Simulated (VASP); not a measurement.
Write the native input for VASP 6.6.1 that does the following.

```
Task                   : single point
Functional             : PBE
Potentials or basis    : VASP PAW PBE potentials, release 64 (Cd, Se, S)
Cutoff                 : 500 eV
k mesh                 : 3 × 3 × 3
Occupations            : gaussian, width 0.15 eV
Spin                   : no spin polarisation
Dipole correction      : no
Further INCAR settings : ALGO = Normal; EDIFF = 1e-06; NBANDS = 36
```

The structure of Cd3SeS2 lies in POSCAR:

```
Cd3SeS2
1.0
    6.8365771832      0.0000000000      0.0000000000
   -3.4182885916      5.9206495156      0.0000000000
    0.0000000000      0.0000000000      3.8811019501
Cd Se S
3 1 2
Direct
    0.5000000000      0.0000000000      0.0000000000
    0.0000000000      0.5000000000      0.0000000000
    0.5000000000      0.5000000000      0.0000000000
    0.0000000000      0.0000000000      0.5000000000
    0.6666666667      0.3333333333      0.3813826118
    0.3333333333      0.6666666667      0.6186173882
```

The cell was generated, and may not be a known phase.

These files were run (other wordings do the same):

INCAR

```
PREC     = Accurate       # precision mode
ENCUT    = 500            # plane-wave cutoff, eV
EDIFF    = 1E-6           # SCF threshold, eV
ISMEAR   = 0              # smearing method
SIGMA    = 0.15           # smearing width, eV
LREAL    = False          # projectors in reciprocal space
LASPH    = True           # aspherical terms in the spheres
NELM     = 120            # most SCF steps
ALGO     = Normal         # electronic algorithm
ISIF     = 2              # what is computed and relaxed
LWAVE    = False          # write WAVECAR
LCHARG   = True           # write CHGCAR
GGA      = PE             # functional
LELF     = True           # ELF
LVHAR    = True         
NBANDS   = 36             # bands
GGA_COMPAT= False
```

KPOINTS

```
Automatic mesh
0
Gamma
  3 3 3
```

Potentials or basis: VASP PAW PBE potentials, release 64 (Cd, Se, S).

Run with:

```sh
$ cat potpaw_PBE.64/Cd/POTCAR potpaw_PBE.64/Se/POTCAR potpaw_PBE.64/S/POTCAR > POTCAR
$ mpirun -np 1 vasp_std > vasp.out
```

It gave:

```json
{"Pressure": "0.7 GPa", "Largest force": "0.067 eV/Å", "Band gap on the k mesh": "zero (bands 27 and 28 overlap by 0.05 eV)"}
```

Caveat: the k points lie up to 0.54 Å⁻¹ apart; semilocal functionals underestimate gaps, and a narrow one can read as zero.

Wall time 29 s on 1 thread of Intel Xeon 8481C, with other jobs on the host, peak memory 0.26 GiB.
